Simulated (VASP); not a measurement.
**Ge2HS (v.n1): single point with PBE**

The system is Ge2HS (v.n1), a slab with vacuum.

```
Ge S H
1.0
     4.07368    0.00000    0.00000
    -2.03684    3.52791    0.00000
     0.00000    0.00000   23.03770
Ge S H
4 2 2
Direct
  0.01096 0.00482 0.41094
  0.67581 0.33726 0.44608
  0.65728 0.32930 0.55390
  0.32213 0.66172 0.58904
  0.27567 0.63839 0.68702
  0.05794 0.02840 0.31297
  0.65626 0.82849 0.69634
  0.67730 0.83828 0.30370
```

```yaml
Program: VASP 6.6.1
Task: single point
Functional: PBE
Potentials_or_basis: VASP PAW PBE potentials, release 64 (Ge_d, S, H)
Cutoff: 410 eV
k_mesh: 9 × 9 × 1
Occupations: gaussian, width 0.03 eV
Spin: no spin polarisation
```

```json
{
 "Largest force": "0.054 eV/Å",
 "Band gap on the k mesh": "0.09 eV, direct"
}
```

Forces in eV/Å, atoms in the order of the input:
```
Ge  -0.001 -0.002 -0.016
Ge   0.000  0.005 -0.008
Ge  -0.001 -0.007  0.008
Ge   0.006  0.006  0.018
S    0.041  0.022 -0.009
S   -0.045 -0.024  0.011
H   -0.045 -0.025 -0.016
H    0.045  0.026  0.012
```

Levels at points of the mesh, in eV from the valence-band top:
```
           k point  band 31  band 32  band 33  band 34  band 35  band 36  band 37  band 38  band 39  band 40
(0.00, 0.00, 0.00)    -1.61    -1.17    -0.61    -0.47     0.00     0.09     0.10     1.73     2.98     3.09
```

Wall time 46 min on 1 thread of AMD EPYC 7R13 Processor (Zen 3) (shared host), peak memory 0.52 GiB.
